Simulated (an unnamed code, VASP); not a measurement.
## BeGe6F3 in VASP and in the unnamed code

The input INCAR:

```
PREC = Accurate ; ENCUT = 600
EDIFF = 1E-6 ; ISMEAR = 0
SIGMA = 0.1 ; LREAL = F
LASPH = T ; NELM = 80
ALGO = Normal ; ISIF = 3
LWAVE = F ; LCHARG = F
GGA = PE ; IBRION = 2
NSW = 90 ; EDIFFG = -0.04
```

KPOINTS

```
regular mesh
0
Gamma
  4 4 4
```

POSCAR

```
BeGe6F3
1.0
   -3.5753292800      3.5753292800      3.5753292800
    3.5753292800     -3.5753292800      3.5753292800
    3.5753292800      3.5753292800     -3.5753292800
Be Ge F
1 6 3
Direct
    0.0000000000      0.0000000000      0.0000000000
    0.0000000000      0.7480425500      0.7480425500
    0.0000000000      0.2519574500      0.2519574500
    0.7480425500      0.0000000000      0.7480425500
    0.2519574500      0.0000000000      0.2519574500
    0.7480425500      0.7480425500      0.0000000000
    0.2519574500      0.2519574500      0.0000000000
    0.0000000000      0.5000000000      0.5000000000
    0.5000000000      0.0000000000      0.5000000000
    0.5000000000      0.5000000000      0.0000000000
```

Input for the unnamed code:

```yaml
crystal:
  lattice:
    - [-3.57532928, 3.57532928, 3.57532928]
    - [3.57532928, -3.57532928, 3.57532928]
    - [3.57532928, 3.57532928, -3.57532928]
  atoms:
    - { symbol: Be, position: [0.0, 0.0, 0.0] }
    - { symbol: Ge, position: [0.0, 0.74804255, 0.74804255] }
    - { symbol: Ge, position: [0.0, 0.25195745, 0.25195745] }
    - { symbol: Ge, position: [0.74804255, 0.0, 0.74804255] }
    - { symbol: Ge, position: [0.25195745, 0.0, 0.25195745] }
    - { symbol: Ge, position: [0.74804255, 0.74804255, 0.0] }
    - { symbol: Ge, position: [0.25195745, 0.25195745, 0.0] }
    - { symbol: F, position: [0.0, 0.5, 0.5] }
    - { symbol: F, position: [0.5, 0.0, 0.5] }
    - { symbol: F, position: [0.5, 0.5, 0.0] }
basis:
  ecutwfc: 420
kpoints:
  mp_grid: { grid: [4, 4, 4] }
hamiltonian:
  xc: pbe
scf:
  occupations: { method: gaussian, width: 0.1 }
  lower_state_search: "off"
output:
  forces: true
  stress: true
  eigenvalues: true
relax:
  adjacent_minimum: "off"
  f_tol: 0.04
  max_steps: 70
  cell: { stress_tol: 0.4 }
```

Alike in both runs: task relaxation of cell and atoms; functional PBE; k mesh 4 × 4 × 4; occupations gaussian, width 0.1 eV; no spin polarisation.

```csv
,VASP,unnamed code
version,VASP 6.6.1,unnamed code
potentials or method,"VASP PAW PBE potentials, release 64 (Be, Ge_d, F), cutoff 600 eV","scalar-relativistic, plane waves, PAW"
valence electrons in the cell,107,107
```

```csv
,VASP,unnamed code,unnamed code less VASP
"gap on the k mesh at the Fermi level, each at its own relaxed structure (eV)",none,none,-
relaxed volume (Å³/atom),30.71,31.60,+0.895
relaxed cell length with the largest relative difference (Å),7.361,7.432,+0.0709
```

A gap of «none» marks a metal or a gap that the smearing closes.

Noted on VASP's run: the volume moved by over 15 %.

Time and hardware:

- unnamed code: 218 s of wall time on 1 thread of an AMD EPYC 7571, started by `dft run input.yaml --threads 1 --pin off --max-ram 2048MiB --backend cpu --events-out ev --progress --plain --runs-dir out`.

Each time is that of a single run on a shared host, so it is rough. The unnamed code's time covers its whole relaxation, of 11 steps. The unnamed code was a development build.
